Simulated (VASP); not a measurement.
# Te2Mo (P6_3/mmc) in VASP: a series of runs

Runs on Te2Mo. Level: PBE. Tasks: single point.

Everything below comes from runs of VASP 6.6.1. Logs are shortened: lines on timing, memory, paths and dates and some standing lists are left out, and cuts for length are marked.

## 1. The cell of the first run

The structure is hexagonal, space group P6_3/mmc (No. 194). The conventional cell has a = 3.518 Å, b = 3.518 Å, c = 13.974 Å, α = 90.00°, β = 90.00°, γ = 120.00°. Te (site symmetry 3m) has 3 Mo at 2.72 Å and 7 Te at 3.52 to 3.61 Å within 3.7 Å. Within 3.6 Å of Mo (site symmetry -6m2) lie 6 Te at 2.72 Å and 6 Mo at 3.52 Å.

## 2. Single point, PBE

File INCAR:

```
PREC = Accurate ; ENCUT = 500
EDIFF = 1E-6 ; ISMEAR = 0
SIGMA = 0.3 ; LREAL = F
LASPH = T ; NELM = 120
ALGO = Normal ; ISIF = 2
LWAVE = F ; LCHARG = F
GGA = PE ; NBANDS = 35
GGA_COMPAT = F
```

File KPOINTS:

```
regular mesh
0
Gamma
  8 8 2
```

File POSCAR:

```
Te2Mo
1.0
    3.5182000000      0.0000000000      0.0000000000
   -1.7591000000      3.0468510000      0.0000000000
    0.0000000000      0.0000000000     13.9736000000
Te Mo
4 2
Direct
    0.3333333333      0.6666666667      0.6210000000
    0.6666666667      0.3333333333      0.1210000000
    0.3333333333      0.6666666667      0.8790000000
    0.6666666667      0.3333333333      0.3790000000
    0.3333333333      0.6666666667      0.2500000000
    0.6666666667      0.3333333333      0.7500000000
```

Potentials or basis: VASP PAW PBE potentials, release 64 (Te, Mo_sv).

Started as:

```console
> cat potpaw_PBE.64/Te/POTCAR potpaw_PBE.64/Mo_sv/POTCAR > POTCAR
> mpirun -np 1 vasp_std > vasp.out
```

OUTCAR:

```text
PREC = Accurate
   ENCUT = 500
   EDIFF = 1E-6
   ISMEAR = 0
   LREAL = F
   LASPH = T
   NELM = 120
   ISIF = 2
   GGA = PE

 ion  position               nearest neighbor table
   1  0.333  0.667  0.621-   6 2.72   6 2.72   6 2.72   3 3.61
   2  0.667  0.333  0.121-   5 2.72   5 2.72   5 2.72   4 3.61
   3  0.333  0.667  0.879-   6 2.72   6 2.72   6 2.72   1 3.61
   4  0.667  0.333  0.379-   5 2.72   5 2.72   5 2.72   2 3.61
   5  0.333  0.667  0.250-   2 2.72   4 2.72   2 2.72   4 2.72   2 2.72   4 2.72
   6  0.667  0.333  0.750-   1 2.72   3 2.72   1 2.72   3 2.72   1 2.72   3 2.72

  LATTYP: Found a hexagonal cell.
 ALAT       =     3.5182000000
 C/A-ratio  =     3.9718037633

  Lattice vectors:

 A1 = (   3.5182000000,   0.0000000000,   0.0000000000)
 A2 = (  -1.7591000000,   3.0468510000,   0.0000000000)
 A3 = (   0.0000000000,   0.0000000000,  13.9736000000)

Analysis of symmetry for initial positions (statically):
=====================================================================
 Subroutine PRICEL returns:
 Original cell was already a primitive cell.

 Routine SETGRP: Setting up the symmetry group for a
 hexagonal supercell.

 Subroutine GETGRP returns: Found 24 space group operations
 (whereof 12 operations were pure point group operations)
 out of a pool of 24 trial point group operations.

The static configuration has the point symmetry D_3d.
 The point group associated with its full space group is D_6h.

Analysis of symmetry for dynamics (positions and initial velocities):
=====================================================================
 Subroutine PRICEL returns:
 Original cell was already a primitive cell.

 Routine SETGRP: Setting up the symmetry group for a
 hexagonal supercell.

 Subroutine GETGRP returns: Found 24 space group operations
 (whereof 12 operations were pure point group operations)
 out of a pool of 24 trial point group operations.

The dynamic configuration has the point symmetry D_3d.
 The point group associated with its full space group is D_6h.

 Subroutine INISYM returns: Found 24 space group operations
 (whereof 12 operations are pure point group operations),
 and found     1 'primitive' translations

----------------------------------------------------------------------------------------

                                     Primitive cell

  volume of cell :     149.7890

  direct lattice vectors                    reciprocal lattice vectors
     3.518200000  0.000000000  0.000000000     0.284236257  0.164103857  0.000000000
    -1.759100000  3.046851000  0.000000000     0.000000000  0.328207713  0.000000000
     0.000000000  0.000000000 13.973600000     0.000000000  0.000000000  0.071563520

  length of vectors
     3.518200000  3.518200368 13.973600000     0.328207748  0.328207713  0.071563520

  position of ions in fractional coordinates (direct lattice)
     0.333333333  0.666666667  0.621000000
     0.666666667  0.333333333  0.121000000
     0.333333333  0.666666667  0.879000000
     0.666666667  0.333333333  0.379000000
     0.333333333  0.666666667  0.250000000
     0.666666667  0.333333333  0.750000000

  ion indices of the primitive-cell ions
   primitive index   ion index
                 1           1
                 2           2
                 3           3
                 4           4
                 5           5
                 6           6

----------------------------------------------------------------------------------------

 KPOINTS: regular mesh

Automatic generation of k-mesh.
 Grid dimensions read from file:
 generate k-points for:    8    8    2

 Generating k-lattice:

  Cartesian coordinates                     Fractional coordinates (reciprocal lattice)
     0.035529532  0.020512982  0.000000000     0.125000000 -0.000000000  0.000000000
     0.000000000  0.041025964  0.000000000     0.000000000  0.125000000  0.000000000
     0.000000000  0.000000000  0.035781760     0.000000000  0.000000000  0.500000000

  Length of vectors
     0.041025968  0.041025964  0.035781760

  Shift w.r.t. Gamma in fractional coordinates (k-lattice)
     0.000000000  0.000000000  0.000000000

 Subroutine IBZKPT returns following result:
 ===========================================

 Found     20 irreducible k-points:

 Following reciprocal coordinates:
            Coordinates               Weight
  0.000000  0.000000  0.000000      1.000000
  0.125000  0.000000  0.000000      6.000000
  0.250000  0.000000  0.000000      6.000000
  0.375000 -0.000000  0.000000      6.000000
  0.500000  0.000000  0.000000      3.000000
  0.125000  0.125000  0.000000      6.000000
[... 12 lines left out ...]
  0.250000  0.250000  0.500000      6.000000
  0.375000  0.250000  0.500000      6.000000
   k-points           NKPTS =     20   k-points in BZ     NKDIM =     20   number of bands    NBANDS=     35
   number of dos      NEDOS =    301   number of ions     NIONS =      6
   total plane-waves  NPLWV =  84672
[... 31 lines left out ...]
   EFERMI_NEDOS =   21; number of points for ismear=-14 and -15
   IALGO  =     38    algorithm
   IMIX   =      4    mixing-type and parameters
     AMIX     =   0.40;   BMIX     =  1.00
     AMIX_MAG =   1.60;   BMIX_MAG =  1.00
  volume/ion in A,a.u.               =      24.96       168.47
  Fermi-wavevector in a.u.,A,eV,Ry     =   1.150578  2.174276 18.011786  1.323829
  Thomas-Fermi vector in A             =   2.287241
   LORBIT       =      0    0 simple, 1 ext, 2 COOP (PROOUT), +10 PAW based schemes
   GGA     = PE    functional components
   LHFCALC =     F    Hartree Fock is set to
   AEXX    =    0.0000 exact exchange contribution
   IVDW    =     0    specifies the selected vdW correction
   LEPSILON=     F    determine dielectric tensor
   LRPA    =     F    only Hartree local field effects (RPA)
 non-spin polarized calculation
 Gauss-broadening in eV      SIGMA  =   0.30
  energy-cutoff  :      500.00
  volume of cell :      149.79
 maximum number of plane-waves:      3835
 NGX is ok and might be reduce to    28

 number of electron      51.9999997 magnetization

 Free energy of the ion-electron system (eV)
  ---------------------------------------------------
  ext. energy  EPLUGINS =         0.00000000
  ---------------------------------------------------
  free energy    TOTEN  =       -35.98661057 eV

  energy without entropy =      -35.98187477  energy(sigma->0) =      -35.98424267

 E-fermi :   8.5179     XC(G=0): -10.4427

 val. band max:        8.1564683060   @ k =   0.0000   0.0000   0.0000
 cond. band min:       8.9548505810   @ k =   0.2500   0.1250   0.0000
 fundamental gap:      0.7983822750
 Fermi energy:         8.5179046811

 k-point     1 :       0.0000    0.0000    0.0000
  band No.  band energies     occupation
      1     -52.6635      2.00000
      2     -52.6635      2.00000
      3     -26.8311      2.00000
      4     -26.8311      2.00000
      5     -26.7071      2.00000
      6     -26.7071      2.00000
[... 27 lines left out ...]
     34      11.5411      0.00000
     35      13.8580      0.00000

 k-point     2 :       0.1250    0.0000    0.0000
  band No.  band energies     occupation
      1     -52.6621      2.00000
      2     -52.6621      2.00000
      3     -26.8268      2.00000
      4     -26.8268      2.00000
      5     -26.7263      2.00000
      6     -26.7263      2.00000
[... 27 lines left out ...]
     34      11.4215      0.00000
     35      14.5228      0.00000

 k-point     3 :       0.2500    0.0000    0.0000
  band No.  band energies     occupation
      1     -52.6586      2.00000
      2     -52.6586      2.00000
      3     -26.8166      2.00000
      4     -26.8166      2.00000
      5     -26.7725      2.00000
      6     -26.7725      2.00000
[... 27 lines left out ...]
     34      11.7707      0.00000
     35      14.3502      0.00000
[... 571 lines left out ...]
 k-point    19 :       0.2500    0.2500    0.5000
  band No.  band energies     occupation
      1     -52.6537      2.00000
      2     -52.6537      2.00000
      3     -26.8132      2.00000
      4     -26.8132      2.00000
      5     -26.8020      2.00000
      6     -26.8020      2.00000
[... 27 lines left out ...]
     34      11.7835      0.00000
     35      13.5444      0.00000

 k-point    20 :       0.3750    0.2500    0.5000
  band No.  band energies     occupation
      1     -52.6527      2.00000
      2     -52.6527      2.00000
      3     -26.8149      2.00000
      4     -26.8149      2.00000
      5     -26.7990      2.00000
      6     -26.7990      2.00000
[... 27 lines left out ...]
     34      11.7357      0.00000
     35      13.1243      0.00000

------------------------ aborting loop because EDIFF is reached ----------------------------------------

  FORCE on cell =-STRESS in cart. coord.  units (eV):
  Direction    XX          YY          ZZ          XY          YZ          ZX
  --------------------------------------------------------------------------------------
  -------------------------------------------------------------------------------------
  Total        2.5249940      2.5249947      3.2174211      0.0000000      0.0000000      0.0000000
  in kB       27.0079045     27.0079120     34.4142602      0.0000000      0.0000000      0.0000000
  external PRESSURE =      29.4766922 kB  Pullay stress =       0.0000000 kB

 VOLUME and BASIS-vectors are now :
 -----------------------------------------------------------------------------
  energy-cutoff  :      500.00
  volume of cell :      149.79
      direct lattice vectors                 reciprocal lattice vectors
     3.518200000  0.000000000  0.000000000     0.284236257  0.164103857  0.000000000
    -1.759100000  3.046851000  0.000000000     0.000000000  0.328207713  0.000000000
     0.000000000  0.000000000 13.973600000     0.000000000  0.000000000  0.071563520

 POSITION                                       TOTAL-FORCE (eV/Angst)
 -----------------------------------------------------------------------------------
     -0.00000      2.03123      8.67761         0.000000      0.000000     -0.189612
      1.75910      1.01562      1.69081         0.000000     -0.000000     -0.189612
     -0.00000      2.03123     12.28279         0.000000      0.000000      0.189612
      1.75910      1.01562      5.29599        -0.000000     -0.000000      0.189612
     -0.00000      2.03123      3.49340         0.000000      0.000000      0.000000
      1.75910      1.01562     10.48020        -0.000000      0.000000      0.000000
 -----------------------------------------------------------------------------------
    total drift:                               -0.000000      0.000000     -0.000000

  FREE ENERGIE OF THE ION-ELECTRON SYSTEM (eV)
  ---------------------------------------------------
  free  energy   TOTEN  =       -35.9866105739 eV

  energy  without entropy=      -35.9818747749  energy(sigma->0) =      -35.98424267
```

It took 2.2 min on 1 thread of Intel Xeon 8481C, shared host; peak memory 0.32 GiB.

What came out:

| Property | Result |
| --- | --- |
| Free energy | -35.9866 eV |
| Pressure | 2.9 GPa |
| Largest force | 0.190 eV/Å |
| Band gap on the k mesh | 0.80 eV (least direct gap 1.21 eV) |

Forces on the atoms (eV/Å):
```
Te   0.000  0.000 -0.190
Te   0.000  0.000 -0.190
Te   0.000  0.000  0.190
Te   0.000  0.000  0.190
Mo   0.000  0.000  0.000
Mo   0.000  0.000  0.000
```

Levels at points of the mesh, in eV from the valence-band top:
| k point | band 22 | band 23 | band 24 | band 25 | band 26 | band 27 | band 28 | band 29 | band 30 | band 31 |
| --- | --- | --- | --- | --- | --- | --- | --- | --- | --- | --- |
| (0.00, 0.00, 0.00) | -1.06 | -1.03 | -1.03 | -0.32 | 0.00 | 2.90 | 2.90 | 3.03 | 3.03 | 3.13 |
| (0.50, 0.00, 0.00) | -1.80 | -1.02 | -0.96 | -0.61 | -0.32 | 1.26 | 1.32 | 1.45 | 1.78 | 2.61 |
| (0.00, 0.00, 0.50) | -1.04 | -1.04 | -1.04 | -0.08 | -0.08 | 2.94 | 2.94 | 2.94 | 2.94 | 3.28 |
| (0.50, 0.00, 0.50) | -1.92 | -0.97 | -0.97 | -0.47 | -0.47 | 1.28 | 1.28 | 1.64 | 1.64 | 3.04 |

Caveat: so wide a smearing shifts energies and pressures; spin-orbit coupling is left out, which moves the levels of the heavy elements; this functional lacks dispersion, which binds layers or chains, so the pressure and a relaxed spacing across them are unreliable. A k mesh can miss the band edges.

## 3. Single point, PBE

File INCAR:

```
SYSTEM = Te2Mo
ALGO     = Normal         ! electronic algorithm
EDIFF    = 1E-6           ! SCF threshold, eV
ENCUT    = 500            ! plane-wave cutoff, eV
GGA      = PE             ! functional
GGA_COMPAT= .False.      
ISIF     = 2              ! what is computed and relaxed
ISMEAR   = 0              ! smearing method
LASPH    = .True.         ! aspherical terms in the spheres
LCHARG   = .True.         ! write CHGCAR
LELF     = .True.         ! ELF
LREAL    = .False.        ! projectors in reciprocal space
LVHAR    = .True.       
LWAVE    = .False.        ! write WAVECAR
NBANDS   = 35             ! bands
NELM     = 120            ! most SCF steps
PREC     = Accurate       ! precision mode
SIGMA    = 0.2            ! smearing width, eV
```

File KPOINTS:

```
k-points
0
Gamma
  8 8 2
  0 0 0
```

POSCAR is that of step 2.

Potentials or basis: VASP PAW PBE potentials, release 64 (Te, Mo_sv).

Started as:

```console
> cat potpaw_PBE.64/Te/POTCAR potpaw_PBE.64/Mo_sv/POTCAR > POTCAR
> mpirun -np 1 vasp_std > vasp.out
```

Run time: 2.4 min. Hardware: 1 thread of Intel Xeon 8481C, shared host; peak memory 0.32 GiB.

The run converged. Its results:

```
Free energy            : -35.9860 eV
Pressure               : 2.9 GPa
Largest force          : 0.188 eV/Å
Band gap on the k mesh : 0.80 eV (least direct gap 1.21 eV)
```

Forces in eV/Å, atoms in the order of the input:
```
Te   0.000  0.000 -0.188
Te   0.000  0.000 -0.188
Te   0.000  0.000  0.188
Te   0.000  0.000  0.188
Mo   0.000  0.000  0.000
Mo   0.000  0.000  0.000
```

Stress tensor (GPa, compression positive):
```
2.70 0.00 0.00
0.00 2.70 0.00
0.00 0.00 3.45
```

Levels at points of the mesh, in eV from the valence-band top:
| k point | band 23 | band 24 | band 25 | band 26 | band 27 | band 28 | band 29 | band 30 |
| --- | --- | --- | --- | --- | --- | --- | --- | --- |
| (0.00, 0.00, 0.00) | -1.03 | -1.03 | -0.32 | 0.00 | 2.90 | 2.90 | 3.03 | 3.03 |
| (0.50, 0.00, 0.00) | -1.02 | -0.96 | -0.61 | -0.32 | 1.26 | 1.32 | 1.45 | 1.78 |
| (0.00, 0.00, 0.50) | -1.04 | -1.04 | -0.08 | -0.08 | 2.94 | 2.94 | 2.94 | 2.94 |
| (0.50, 0.00, 0.50) | -0.97 | -0.97 | -0.47 | -0.47 | 1.28 | 1.28 | 1.64 | 1.64 |

Caveat: spin-orbit coupling is left out, which moves the levels of the heavy elements; this functional lacks dispersion, which binds layers or chains, so the pressure and a relaxed spacing across them are unreliable. A k mesh can miss the band edges.

## 4. Single point, PBE

File INCAR:

```
SYSTEM = Te2Mo
PREC     = Accurate       ! precision mode
ENCUT    = 500            ! plane-wave cutoff, eV
EDIFF    = 1E-6           ! SCF threshold, eV
ISMEAR   = 0              ! smearing method
SIGMA    = 0.1            ! smearing width, eV
LREAL    = .FALSE.        ! projectors in reciprocal space
LASPH    = .TRUE.         ! aspherical terms in the spheres
NELM     = 120            ! most SCF steps
ALGO     = Normal         ! electronic algorithm
ISIF     = 2              ! what is computed and relaxed
LWAVE    = .FALSE.        ! write WAVECAR
LCHARG   = .FALSE.        ! write CHGCAR
GGA      = PE             ! functional
NBANDS   = 35             ! bands
GGA_COMPAT= .FALSE.
```

File KPOINTS:

```
Automatic mesh
0
G
  8 8 2
  0 0 0
```

POSCAR is that of step 3.

Started as:

```console
> cat potpaw_PBE.64/Te/POTCAR potpaw_PBE.64/Mo_sv/POTCAR > POTCAR
> mpirun -np 1 vasp_std > vasp.out
```

Wall time 2.5 min (1 thread of Intel Xeon 8481C, shared host); peak memory 0.32 GiB.

Results (log left out):

```
Free energy            : -35.9860 eV
Pressure               : 2.9 GPa
Largest force          : 0.188 eV/Å
Band gap on the k mesh : 0.80 eV (least direct gap 1.21 eV)
```

Forces on the atoms (eV/Å):
```
Te   0.000  0.000 -0.188
Te   0.000  0.000 -0.188
Te   0.000  0.000  0.188
Te   0.000  0.000  0.188
Mo   0.000  0.000  0.000
Mo   0.000  0.000  0.000
```

Stress tensor (GPa, compression positive):
```
2.70 0.00 0.00
0.00 2.70 0.00
0.00 0.00 3.46
```

Levels at points of the mesh, in eV from the valence-band top:
```csv
k point,band 23,band 24,band 25,band 26,band 27,band 28,band 29,band 30
"(0.00, 0.00, 0.00)",-1.03,-1.03,-0.32,0.00,2.90,2.90,3.03,3.03
"(0.50, 0.00, 0.00)",-1.02,-0.96,-0.61,-0.32,1.26,1.32,1.45,1.78
"(0.00, 0.00, 0.50)",-1.04,-1.04,-0.08,-0.08,2.94,2.94,2.94,2.94
"(0.50, 0.00, 0.50)",-0.97,-0.97,-0.47,-0.47,1.28,1.28,1.64,1.64
```

Caveat: spin-orbit coupling is left out, which moves the levels of the heavy elements; this functional lacks dispersion, which binds layers or chains, so the pressure and a relaxed spacing across them are unreliable.

## 5. Single point, PBE

File INCAR:

```
ALGO = Normal
EDIFF = 1E-6
ENCUT = 500
GGA = PE
GGA_COMPAT = F
ISIF = 2
ISMEAR = 0
LASPH = T
LCHARG = F
LREAL = F
LWAVE = F
NBANDS = 35
NELM = 120
PREC = Accurate
SIGMA = 0.05
```

File KPOINTS:

```
k-points
0
Gamma
  8 8 2
```

POSCAR is that of step 4.

Started as:

```console
> cat potpaw_PBE.64/Te/POTCAR potpaw_PBE.64/Mo_sv/POTCAR > POTCAR
> mpirun -np 1 vasp_std > vasp.out
```

It took 2.3 min on 1 thread of Intel Xeon 8481C, shared host; peak memory 0.32 GiB.

It converged, with:

- Free energy: -35.9860 eV
- Pressure: 2.9 GPa
- Largest force: 0.188 eV/Å
- Band gap on the k mesh: 0.80 eV (least direct gap 1.21 eV)

Forces in eV/Å, atoms in the order of the input:
```
Te   0.000  0.000 -0.188
Te   0.000  0.000 -0.188
Te   0.000  0.000  0.188
Te   0.000  0.000  0.188
Mo   0.000  0.000  0.000
Mo   0.000  0.000  0.000
```

Stress tensor (GPa, compression positive):
```
2.70 0.00 0.00
0.00 2.70 0.00
0.00 0.00 3.46
```

Levels at points of the mesh, in eV from the valence-band top:
```csv
k point,band 24,band 25,band 26,band 27,band 28,band 29
"(0.00, 0.00, 0.00)",-1.03,-0.32,0.00,2.90,2.90,3.03
"(0.50, 0.00, 0.00)",-0.96,-0.61,-0.32,1.26,1.32,1.45
"(0.00, 0.00, 0.50)",-1.04,-0.08,-0.08,2.94,2.94,2.94
"(0.50, 0.00, 0.50)",-0.97,-0.47,-0.47,1.28,1.28,1.64
```

Caveat: spin-orbit coupling is left out, which moves the levels of the heavy elements; this functional lacks dispersion, which binds layers or chains, so the pressure and a relaxed spacing across them are unreliable. A k mesh can miss the band edges.

## 6. Summary

```csv
smearing,gap on the mesh (eV),pressure (GPa),largest force (eV/Å)
gaussian 0.3 eV,0.80,2.9,0.19
gaussian 0.2 eV,0.80,2.9,0.19
gaussian 0.1 eV,0.80,2.9,0.19
gaussian 0.05 eV,0.80,2.9,0.19
```

Alike in all rows: task single point; level PBE; potentials or basis VASP PAW PBE potentials, release 64 (Te, Mo_sv); no spin polarisation; cell as given; k mesh 8 × 8 × 2; cutoff (eV) 500.

Caveats: spin-orbit coupling is left out, which moves the levels of the heavy elements; this functional lacks dispersion, which binds layers or chains, so the pressure and a relaxed spacing across them are unreliable; so wide a smearing shifts energies and pressures (at least some runs).

Total energies depend on the potentials used, so only differences within one code and one set of settings carry meaning.
